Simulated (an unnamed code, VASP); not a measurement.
One calculation of ZnClF, two programs

```
CELL_PARAMETERS angstrom
3.35272 0.00000 0.00000
-1.67636 2.90354 0.00000
0.00000 0.00000 28.34942
ATOMIC_POSITIONS crystal
Zn 0.00000 0.00000 0.32354
F 0.33333 0.66667 0.35519
Cl 0.66667 0.33333 0.27368
```

Alike in both runs: task single point; functional r2SCANh; k mesh 6 × 6 × 1; no spin polarisation.

|  | VASP | unnamed code |
| --- | --- | --- |
| version | VASP 6.6.1 | unnamed code |
| potentials or method | VASP PAW PBE potentials, release 64 (Zn, F, Cl) | plane waves, PAW |
| plane-wave cutoff (eV) | 520 | 500 |
| occupations | gaussian, width 0.01 eV | fixed |
| valence electrons in the cell | 26 | 26 |

The unnamed code gave:

```
gap on the k mesh at the Fermi level (eV) : 4.95
rms of the force components (eV/Å)        : 0.024
```

Question: What did VASP give for the same quantities?

Answer: gap on the k mesh at the Fermi level (eV): 4.95; rms of the force components (eV/Å): 0.016.

VASP's potentials were made for PBE, not for r2SCANh. Atom by atom the forces differ by 0.015 eV/Å (rms over components). The unnamed code's warnings: stress exchange threshold loose, stress scf threshold loose.

How long it took:

|  | VASP | unnamed code |
| --- | --- | --- |
| wall time | not given | 64 s |
| run on | 1 core | 4 threads |
| processor | Intel Xeon 8259CL | Intel Xeon 6975P-C (Granite Rapids) |
| launch command | `mpirun -np 1 vasp_std > vasp.out` | `dft run input.yaml --threads 4 --pin off --max-ram 5529MiB --backend cpu --events-out ev --progress --plain --runs-dir out` |

Each run was timed once on a shared host, so it is rough. A time includes anything else that the run computed. The unnamed code was a development build. These times show the scale of the cost.
